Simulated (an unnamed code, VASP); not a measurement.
## Two plane-wave programs on ZnF2

```
Zn F
1.0
     4.65548    0.00000    0.00000
     0.00000    4.65548    0.00000
     0.00000    0.00000    3.09608
Zn F
2 4
Cartesian
  2.3277 2.3277 1.5480
  0.0000 0.0000 0.0000
  3.2477 3.2477 0.0000
  3.7356 0.9199 1.5480
  1.4078 1.4078 0.0000
  0.9199 3.7356 1.5480
```

Alike in both runs: task single point; functional r2SCAN; k mesh 6 × 6 × 8; occupations gaussian, width 0.02 eV; no spin polarisation.

|  | VASP | unnamed code |
| --- | --- | --- |
| version | VASP 6.6.1 | unnamed code |
| potentials or method | VASP PAW PBE potentials, release 64 (Zn, F) | scalar-relativistic, plane waves, PAW |
| plane-wave cutoff (eV) | 660 | 500 |
| valence electrons in the cell | 52 | 52 |

```tsv
	VASP	unnamed code	unnamed code less VASP
gap on the k mesh at the Fermi level (eV)	4.25	4.31	+0.062
least direct gap on the mesh (eV)	4.25	4.31	+0.062
pressure (GPa)	4.4	3.9	-0.50
traceless stress, the component that is largest in VASP (GPa)	0.68	0.40	-0.272
rms of the force components (eV/Å)	0.006	0.000	-0.0054
```

VASP's potentials were made for PBE, not for r2SCAN. Atom by atom the forces differ by 0.005 eV/Å (rms over components). The functional is the same, so the differences come from potentials, cutoffs and numerics.

Run times:

|  | VASP | unnamed code |
| --- | --- | --- |
| wall time | not given | 12 s |
| run on | 1 core | 1 thread |
| processor | AMD EPYC 9R45 (Zen 5) | Intel Xeon 6975P-C (Granite Rapids) |
| launch command | `mpirun -np 1 vasp_std > vasp.out` | `dft run input.yaml --threads 1 --pin off --max-ram 2560MiB --backend cpu --events-out ev --progress --plain --runs-dir out` |

Each run was timed once on a shared host, so it is rough. A run may also have computed things that aren't shown. The unnamed code was a development build.
